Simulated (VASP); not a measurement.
# BaHI (Pm) in VASP: further runs

Runs on BaHI. Level: LDA. Tasks: single point.

Program: VASP 6.6.1. These are calculated values, not measurements. Logs are shortened: lines on timing, memory, paths and dates and some standing lists are left out, and cuts for length are marked.

## Step 1: The cell of the first run

Symmetry: Pm, No. 6, monoclinic system. Conventional cell: a = 4.828 Å, b = 4.828 Å, c = 7.867 Å, α = 90.00°, β = 90.00°, γ = 90.00°. Ba (site symmetry m) has 4 H at 2.84 Å and 4 I at 3.56 Å within 3.7 Å. Within 3.7 Å of Ba (site symmetry m) lie 4 H at 2.84 Å and 4 I at 3.56 to 3.57 Å. Within 3.7 Å of H (site symmetry m) lie 4 Ba at 2.84 Å and 4 H at 3.41 Å and 4 I at 3.49 Å. Within 3.7 Å of H (site symmetry m) lie 4 Ba at 2.84 Å and 4 H at 3.41 Å and 4 I at 3.48 to 3.49 Å. I (site symmetry m) has 4 H at 3.48 to 3.49 Å and 6 Ba at 3.56 to 4.01 Å and 4 I at 4.43 to 4.44 Å within 4.6 Å. Within 4.6 Å of I (site symmetry m) lie 4 H at 3.49 Å and 6 Ba at 3.56 to 4.01 Å and 4 I at 4.43 to 4.44 Å.

## Step 2: Single point, LDA

INCAR reads:

```
PREC = Accurate
ENCUT = 500
EDIFF = 1E-6
ISMEAR = 0
SIGMA = 0.01
LREAL = False
LASPH = True
NELM = 120
ALGO = Normal
ISIF = 2
LWAVE = False
LCHARG = False
NBANDS = 27
GGA_COMPAT = False
```

KPOINTS reads:

```
Automatic mesh
0
Gamma
  3 3 2
  0.5 0.5 0.5
```

POSCAR reads:

```
BaHI
1.0
    4.8280000000      0.0000000000      0.0000000000
    0.0000000000      4.8280000000      0.0000000000
    0.0000000000      0.0000000000      7.8670000000
Ba H I
2 2 2
Direct
    0.0000000000      0.5000000000      0.1900000000
    0.5000000000      0.0000000000      0.8100000000
    0.0000000000      0.0000000000      0.0000000000
    0.5000000000      0.5000000000      0.0000000000
    0.0020712510      0.5000000000      0.6800000000
    0.5000000000      0.0000000000      0.3200000000
```

Potentials or basis: VASP PAW LDA potentials, release 64 (Ba_sv, H, I).

Started as:

```bash
> cat potpaw_LDA.64/Ba_sv/POTCAR potpaw_LDA.64/H/POTCAR potpaw_LDA.64/I/POTCAR > POTCAR
> mpirun -np 1 vasp_std > vasp.out
```

OUTCAR:

```text
PREC = Accurate
   ENCUT = 500
   EDIFF = 1E-6
   ISMEAR = 0
   LREAL = False
   LASPH = True
   NELM = 120
   ISIF = 2

 ion  position               nearest neighbor table
   1  0.000  0.500  0.190-   6 3.56   6 3.56   6 3.56   6 3.56   5 3.85   5 4.01   2 4.54   2 4.54
                             2 4.54   2 4.54
   2  0.500  0.000  0.810-   5 3.56   5 3.56   5 3.57   5 3.57   6 3.85   6 4.01   1 4.54   1 4.54
                             1 4.54   1 4.54
   3  0.000  0.000  0.000-
   4  0.500  0.500  0.000-
   5  0.002  0.500  0.680-   2 3.56   2 3.56   2 3.57   2 3.57   1 3.85   1 4.01
   6  0.500  0.000  0.320-   1 3.56   1 3.56   1 3.56   1 3.56   2 3.85   2 4.01

  LATTYP: Found a simple tetragonal cell.
 ALAT       =     4.8280000000
 C/A-ratio  =     1.6294531897

  Lattice vectors:

 A1 = (   4.8280000000,   0.0000000000,   0.0000000000)
 A2 = (   0.0000000000,   4.8280000000,   0.0000000000)
 A3 = (   0.0000000000,   0.0000000000,   7.8670000000)

Analysis of symmetry for initial positions (statically):
=====================================================================
 Subroutine PRICEL returns:
 Original cell was already a primitive cell.

 Routine SETGRP: Setting up the symmetry group for a
 simple tetragonal supercell.

 Subroutine GETGRP returns: Found  2 space group operations
 (whereof  2 operations were pure point group operations)
 out of a pool of 16 trial point group operations.

The static configuration has the point symmetry C_1h.

Analysis of symmetry for dynamics (positions and initial velocities):
=====================================================================
 Subroutine PRICEL returns:
 Original cell was already a primitive cell.

 Routine SETGRP: Setting up the symmetry group for a
 simple tetragonal supercell.

 Subroutine GETGRP returns: Found  2 space group operations
 (whereof  2 operations were pure point group operations)
 out of a pool of 16 trial point group operations.

The dynamic configuration has the point symmetry C_1h.

 Subroutine INISYM returns: Found  2 space group operations
 (whereof  2 operations are pure point group operations),
 and found     1 'primitive' translations

----------------------------------------------------------------------------------------

                                     Primitive cell

  volume of cell :     183.3765
[... 78 lines left out ...]
   EDIFF  = 0.1E-05   stopping-criterion for ELM
   LREAL  =      F    real-space projection
   EDIFFG = 0.1E-04   stopping-criterion for IOM
   NSW    =      0    number of steps for IOM
   IBRION =     -1    ionic relax: 0-MD 1-quasi-New 2-CG
   NFREE  =      0    steps in history (QN), initial steepest desc. (CG)
   ISIF   =      2    stress and relaxation
   ISYM   =      2    0-nonsym 1-usesym 2-fastsym
   POTIM  = 0.5000    time-step for ionic-motion
   TEBEG  =    0.0;   TEEND  =   0.0 temperature during run
   PSTRESS=    0.0 pullay stress
   NELECT =      36.0000    total number of electrons
   NUPDOWN=      -1.0000    fix difference up-down
   EMIN   =  10.00;   EMAX   =-10.00  energy-range for DOS
   EFERMI =   0.00;   METHOD = LEGACY
   ISMEAR =     0;   SIGMA  =   0.01  broadening in eV -4-tet -1-fermi 0-gaus
   EFERMI_NEDOS =   21; number of points for ismear=-14 and -15
   IALGO  =     38    algorithm
   IMIX   =      4    mixing-type and parameters
     AMIX     =   0.40;   BMIX     =  1.00
     AMIX_MAG =   1.60;   BMIX_MAG =  1.00
  volume/ion in A,a.u.               =      30.56       206.25
  Fermi-wavevector in a.u.,A,eV,Ry     =   0.951469  1.798015 12.317251  0.905292
  Thomas-Fermi vector in A             =   2.079941
   LORBIT       =      0    0 simple, 1 ext, 2 COOP (PROOUT), +10 PAW based schemes
   GGA     = CA    functional components
   LHFCALC =     F    Hartree Fock is set to
   AEXX    =    0.0000 exact exchange contribution
   IVDW    =     0    specifies the selected vdW correction
   LEPSILON=     F    determine dielectric tensor
   LRPA    =     F    only Hartree local field effects (RPA)
 non-spin polarized calculation
 Gauss-broadening in eV      SIGMA  =   0.01
  energy-cutoff  :      500.00
  volume of cell :      183.38
 maximum number of plane-waves:      4672
 NGX is ok and might be reduce to    36
   NGX = 17   NGY = 17   NGZ = 29

 number of electron      36.0000000 magnetization

 Free energy of the ion-electron system (eV)
  ---------------------------------------------------
  ext. energy  EPLUGINS =         0.00000000
  ---------------------------------------------------
  free energy    TOTEN  =       -22.76509627 eV

  energy without entropy =      -22.76509627  energy(sigma->0) =      -22.76509627

 E-fermi :   1.6541     XC(G=0):  -8.6123

 val. band max:        1.5198443722   @ k =  -0.1667   0.1667   0.2500
 cond. band min:       4.9414270059   @ k =  -0.1667   0.1667   0.2500
 fundamental gap:      3.4215826337
 Fermi energy:         1.6541109933

 k-point     1 :       0.1667    0.1667    0.2500
  band No.  band energies     occupation
      1     -25.0940      2.00000
      2     -25.0761      2.00000
      3     -10.8718      2.00000
      4     -10.6621      2.00000
      5     -10.4145      2.00000
      6     -10.3545      2.00000
[... 169 lines left out ...]
     26       7.3974      0.00000
     27       7.6755      0.00000

------------------------ aborting loop because EDIFF is reached ----------------------------------------

  FORCE on cell =-STRESS in cart. coord.  units (eV):
  Direction    XX          YY          ZZ          XY          YZ          ZX
  --------------------------------------------------------------------------------------
  -------------------------------------------------------------------------------------
  Total       -3.7668225     -3.7665488     -3.5989464      0.0000000      0.0000000      0.0155216
  in kB      -32.9110746    -32.9086833    -31.4443257      0.0000000      0.0000000      0.1356139
  external PRESSURE =     -32.4213612 kB  Pullay stress =       0.0000000 kB

 VOLUME and BASIS-vectors are now :
 -----------------------------------------------------------------------------
  energy-cutoff  :      500.00
  volume of cell :      183.38
      direct lattice vectors                 reciprocal lattice vectors
     4.828000000  0.000000000  0.000000000     0.207125104  0.000000000  0.000000000
     0.000000000  4.828000000  0.000000000     0.000000000  0.207125104  0.000000000
     0.000000000  0.000000000  7.867000000     0.000000000  0.000000000  0.127113258

 POSITION                                       TOTAL-FORCE (eV/Angst)
 -----------------------------------------------------------------------------------
      0.00000      2.41400      1.49473         0.000719      0.000000     -0.560218
      2.41400      0.00000      6.37227         0.013592      0.000000      0.560325
      0.00000      0.00000      0.00000         0.000744      0.000000     -0.000009
      2.41400      2.41400      0.00000         0.002651      0.000000      0.000024
      0.01000      2.41400      5.34956        -0.019940      0.000000     -0.339677
      2.41400      0.00000      2.51744         0.002234      0.000000      0.339557
 -----------------------------------------------------------------------------------
    total drift:                               -0.000057     -0.000000      0.000005

  FREE ENERGIE OF THE ION-ELECTRON SYSTEM (eV)
  ---------------------------------------------------
  free  energy   TOTEN  =       -22.7650962732 eV

  energy  without entropy=      -22.7650962732  energy(sigma->0) =      -22.76509627
```

stdout:

```text
POSCAR found type information on POSCAR BaH I
 POSCAR found :  3 types and       6 ions
 scaLAPACK will be used
 LDA part: xc-table for (Slater(with rela. corr.)+CA(PZ))
 , standard interpolation
 POSCAR, INCAR and KPOINTS ok, starting setup
 FFT: planning ... GRIDC
 FFT: planning ... GRID_SOFT
 FFT: planning ... GRID
 WAVECAR not read
 entering main loop
```

It took 14 s on 1 thread of Intel Xeon (Emerald Rapids), shared host; peak memory 0.22 GiB.

Results:

```
Free energy            : -22.7651 eV
Pressure               : -3.2 GPa
Largest force          : 0.560 eV/Å
Band gap on the k mesh : 3.42 eV
```

Forces on the atoms (eV/Å):
```
Ba   0.001  0.000 -0.560
Ba   0.014  0.000  0.560
H    0.001  0.000  0.000
H    0.003  0.000  0.000
I   -0.020  0.000 -0.340
I    0.002  0.000  0.340
```

Caveat: the cell stands under tension; spin-orbit coupling is left out, which moves the levels of the heavy elements; a shifted mesh leaves out Γ, where band edges can lie.

## Step 3: Single point, LDA

INCAR reads:

```
ALGO = Normal ; EDIFF = 1E-6
ENCUT = 500 ; GGA = CA
GGA_COMPAT = False ; ISIF = 2
ISMEAR = 0 ; LASPH = True
LCHARG = False ; LREAL = False
LWAVE = False ; NBANDS = 27
NELM = 120 ; PREC = Accurate
SIGMA = 0.01
```

KPOINTS is that of step 2.

Changes to POSCAR since step 2:

```diff
@@ -12,3 +12,3 @@
     0.5000000000      0.5000000000      0.0000000000
-    0.0020712510      0.5000000000      0.6800000000
+   -0.0041425021      0.5000000000      0.6800000000
     0.5000000000      0.0000000000      0.3200000000
```

Potentials or basis: VASP PAW LDA potentials, release 64 (Ba_sv, H, I).

Started as:

```bash
> cat potpaw_LDA.64/Ba_sv/POTCAR potpaw_LDA.64/H/POTCAR potpaw_LDA.64/I/POTCAR > POTCAR
> mpirun -np 1 vasp_std > vasp.out
```

OUTCAR:

```text
EDIFF = 1E-6
   ENCUT = 500
   GGA = CA
   ISIF = 2
   ISMEAR = 0
   LASPH = True
   LREAL = False
   NELM = 120
   PREC = Accurate

 ion  position               nearest neighbor table
   1  0.000  0.500  0.190-   6 3.56   6 3.56   6 3.56   6 3.56   5 3.85   5 4.01   2 4.54   2 4.54
                             2 4.54   2 4.54
   2  0.500  0.000  0.810-   5 3.55   5 3.55   5 3.58   5 3.58   6 3.85   6 4.01   1 4.54   1 4.54
                             1 4.54   1 4.54
   3  0.000  0.000  0.000-
   4  0.500  0.500  0.000-
   5  0.996  0.500  0.680-   2 3.55   2 3.55   2 3.58   2 3.58   1 3.85   1 4.01
   6  0.500  0.000  0.320-   1 3.56   1 3.56   1 3.56   1 3.56   2 3.85   2 4.01

  LATTYP: Found a simple tetragonal cell.
 ALAT       =     4.8280000000
 C/A-ratio  =     1.6294531897

  Lattice vectors:

 A1 = (   4.8280000000,   0.0000000000,   0.0000000000)
 A2 = (   0.0000000000,   4.8280000000,   0.0000000000)
 A3 = (   0.0000000000,   0.0000000000,   7.8670000000)

Analysis of symmetry for initial positions (statically):
=====================================================================
 Subroutine PRICEL returns:
 Original cell was already a primitive cell.

 Routine SETGRP: Setting up the symmetry group for a
 simple tetragonal supercell.

 Subroutine GETGRP returns: Found  2 space group operations
 (whereof  2 operations were pure point group operations)
 out of a pool of 16 trial point group operations.

The static configuration has the point symmetry C_1h.

Analysis of symmetry for dynamics (positions and initial velocities):
=====================================================================
 Subroutine PRICEL returns:
 Original cell was already a primitive cell.

 Routine SETGRP: Setting up the symmetry group for a
 simple tetragonal supercell.

 Subroutine GETGRP returns: Found  2 space group operations
[... 112 lines left out ...]
     AMIX_MAG =   1.60;   BMIX_MAG =  1.00
  volume/ion in A,a.u.               =      30.56       206.25
  Fermi-wavevector in a.u.,A,eV,Ry     =   0.951469  1.798015 12.317251  0.905292
  Thomas-Fermi vector in A             =   2.079941
   LORBIT       =      0    0 simple, 1 ext, 2 COOP (PROOUT), +10 PAW based schemes
   GGA     = CA    functional components
   LHFCALC =     F    Hartree Fock is set to
   AEXX    =    0.0000 exact exchange contribution
   IVDW    =     0    specifies the selected vdW correction
   LEPSILON=     F    determine dielectric tensor
   LRPA    =     F    only Hartree local field effects (RPA)
 non-spin polarized calculation
 Gauss-broadening in eV      SIGMA  =   0.01
  energy-cutoff  :      500.00
  volume of cell :      183.38
 maximum number of plane-waves:      4672
 NGX is ok and might be reduce to    36
   NGX = 17   NGY = 17   NGZ = 29

 number of electron      35.9999999 magnetization

 Free energy of the ion-electron system (eV)
  ---------------------------------------------------
  ext. energy  EPLUGINS =         0.00000000
  ---------------------------------------------------
  free energy    TOTEN  =       -22.76479716 eV

  energy without entropy =      -22.76479716  energy(sigma->0) =      -22.76479716

 E-fermi :   1.6540     XC(G=0):  -8.6122

 val. band max:        1.5202648265   @ k =   0.1667   0.1667   0.2500
 cond. band min:       4.9412756190   @ k =   0.1667   0.1667   0.2500
 fundamental gap:      3.4210107926
 Fermi energy:         1.6540080584

 k-point     1 :       0.1667    0.1667    0.2500
  band No.  band energies     occupation
      1     -25.0940      2.00000
      2     -25.0761      2.00000
      3     -10.8727      2.00000
      4     -10.6616      2.00000
      5     -10.4139      2.00000
      6     -10.3544      2.00000
[... 169 lines left out ...]
     26       7.4035      0.00000
     27       7.6754      0.00000

------------------------ aborting loop because EDIFF is reached ----------------------------------------

  FORCE on cell =-STRESS in cart. coord.  units (eV):
  Direction    XX          YY          ZZ          XY          YZ          ZX
  --------------------------------------------------------------------------------------
  -------------------------------------------------------------------------------------
  Total       -3.7658005     -3.7645861     -3.5985042      0.0000000      0.0000000     -0.0310289
  in kB      -32.9021452    -32.8915350    -31.4404625      0.0000000      0.0000000     -0.2711020
  external PRESSURE =     -32.4113809 kB  Pullay stress =       0.0000000 kB

 VOLUME and BASIS-vectors are now :
 -----------------------------------------------------------------------------
  energy-cutoff  :      500.00
  volume of cell :      183.38
      direct lattice vectors                 reciprocal lattice vectors
     4.828000000  0.000000000  0.000000000     0.207125104  0.000000000  0.000000000
     0.000000000  4.828000000  0.000000000     0.000000000  0.207125104  0.000000000
     0.000000000  0.000000000  7.867000000     0.000000000  0.000000000  0.127113258

 POSITION                                       TOTAL-FORCE (eV/Angst)
 -----------------------------------------------------------------------------------
      0.00000      2.41400      1.49473        -0.001421      0.000000     -0.560204
      2.41400      0.00000      6.37227        -0.027183      0.000000      0.560628
      0.00000      0.00000      0.00000        -0.001486      0.000000     -0.000052
      2.41400      2.41400      0.00000        -0.005297      0.000000      0.000108
      4.80800      2.41400      5.34956         0.039854      0.000000     -0.340054
      2.41400      0.00000      2.51744        -0.004468      0.000000      0.339573
 -----------------------------------------------------------------------------------
    total drift:                                0.000089     -0.000000      0.000004

  FREE ENERGIE OF THE ION-ELECTRON SYSTEM (eV)
  ---------------------------------------------------
  free  energy   TOTEN  =       -22.7647971603 eV

  energy  without entropy=      -22.7647971603  energy(sigma->0) =      -22.76479716
```

stdout:

```text
POSCAR found type information on POSCAR BaH I
 POSCAR found :  3 types and       6 ions
 scaLAPACK will be used
 LDA part: xc-table for (Slater(with rela. corr.)+CA(PZ))
 , standard interpolation
 POSCAR, INCAR and KPOINTS ok, starting setup
 FFT: planning ... GRIDC
 FFT: planning ... GRID_SOFT
 FFT: planning ... GRID
 WAVECAR not read
 entering main loop
```

Run time: 20 s. Hardware: 1 thread of Intel Xeon (Emerald Rapids), shared host; peak memory 0.22 GiB.

What came out:

```
Free energy            : -22.7648 eV
Pressure               : -3.2 GPa
Largest force          : 0.561 eV/Å
Band gap on the k mesh : 3.42 eV
```

Forces in eV/Å, atoms in the order of the input:
```
Ba  -0.001  0.000 -0.560
Ba  -0.027  0.000  0.561
H   -0.001  0.000  0.000
H   -0.005  0.000  0.000
I    0.040  0.000 -0.340
I   -0.004  0.000  0.340
```

Stress tensor (GPa, compression positive):
```
-3.29  0.00 -0.03
 0.00 -3.29  0.00
-0.03  0.00 -3.14
```

Caveat: the cell stands under tension; spin-orbit coupling is left out, which moves the levels of the heavy elements; a shifted mesh leaves out Γ, where band edges can lie.

## Step 4: Single point, LDA

INCAR reads:

```
SYSTEM = BaHI
PREC     = Accurate       ! precision mode
ENCUT    = 500            ! plane-wave cutoff, eV
EDIFF    = 1E-6           ! SCF threshold, eV
ISMEAR   = 0              ! smearing method
SIGMA    = 0.01           ! smearing width, eV
LREAL    = .False.        ! projectors in reciprocal space
LASPH    = .True.         ! aspherical terms in the spheres
NELM     = 120            ! most SCF steps
ALGO     = Normal         ! electronic algorithm
ISIF     = 2              ! what is computed and relaxed
LWAVE    = .False.        ! write WAVECAR
LCHARG   = .True.         ! write CHGCAR
LELF     = .True.         ! ELF
LVHAR    = .True.       
NBANDS   = 27             ! bands
GGA_COMPAT= .False.
```

KPOINTS is that of step 3.

Changes to POSCAR since step 3:

```diff
@@ -12,3 +12,3 @@
     0.5000000000      0.5000000000      0.0000000000
-   -0.0041425021      0.5000000000      0.6800000000
+   -0.0020712510      0.5000000000      0.6800000000
     0.5000000000      0.0000000000      0.3200000000
```

Started as:

```bash
> cat potpaw_LDA.64/Ba_sv/POTCAR potpaw_LDA.64/H/POTCAR potpaw_LDA.64/I/POTCAR > POTCAR
> mpirun -np 1 vasp_std > vasp.out
```

It took 36 s on 1 thread of Intel Xeon 8481C, shared host; peak memory 0.22 GiB.

Results (log left out):

- Free energy: -22.7651 eV
- Pressure: -3.2 GPa
- Largest force: 0.560 eV/Å
- Band gap on the k mesh: 3.42 eV

Forces on the atoms (eV/Å):
```
Ba  -0.001  0.000 -0.560
Ba  -0.014  0.000  0.560
H   -0.001  0.000  0.000
H   -0.003  0.000  0.000
I    0.020  0.000 -0.340
I   -0.002  0.000  0.340
```

Stress tensor (GPa, compression positive):
```
-3.29  0.00 -0.01
 0.00 -3.29  0.00
-0.01  0.00 -3.14
```

Levels at points of the mesh, in eV from the valence-band top:
```tsv
k point	band 16	band 17	band 18	band 19	band 20	band 21
(0.17, 0.17, 0.25)	-1.44	-0.57	0.00	3.42	3.61	3.70
```

Caveat: the cell stands under tension; spin-orbit coupling is left out, which moves the levels of the heavy elements; a shifted mesh leaves out Γ, where band edges can lie.

## Step 5: Overview

| cell | gap on the mesh (eV) | pressure (GPa) | largest force (eV/Å) |
| --- | --- | --- | --- |
| as given, atomic positions A | 3.42 | -3.2 | 0.56 |
| as given, atomic positions B | 3.42 | -3.2 | 0.56 |
| as given, atomic positions C | 3.42 | -3.2 | 0.56 |

Alike in all rows: task single point; level LDA; potentials or basis VASP PAW LDA potentials, release 64 (Ba_sv, H, I); no spin polarisation; k mesh 3 × 3 × 2, shifted; cutoff (eV) 500; smearing gaussian 0.01 eV.

Caveats: the cell stands under tension; spin-orbit coupling is left out, which moves the levels of the heavy elements; a shifted mesh leaves out Γ, where band edges can lie.

Absolute energies hang on the potentials; compare differences alone.
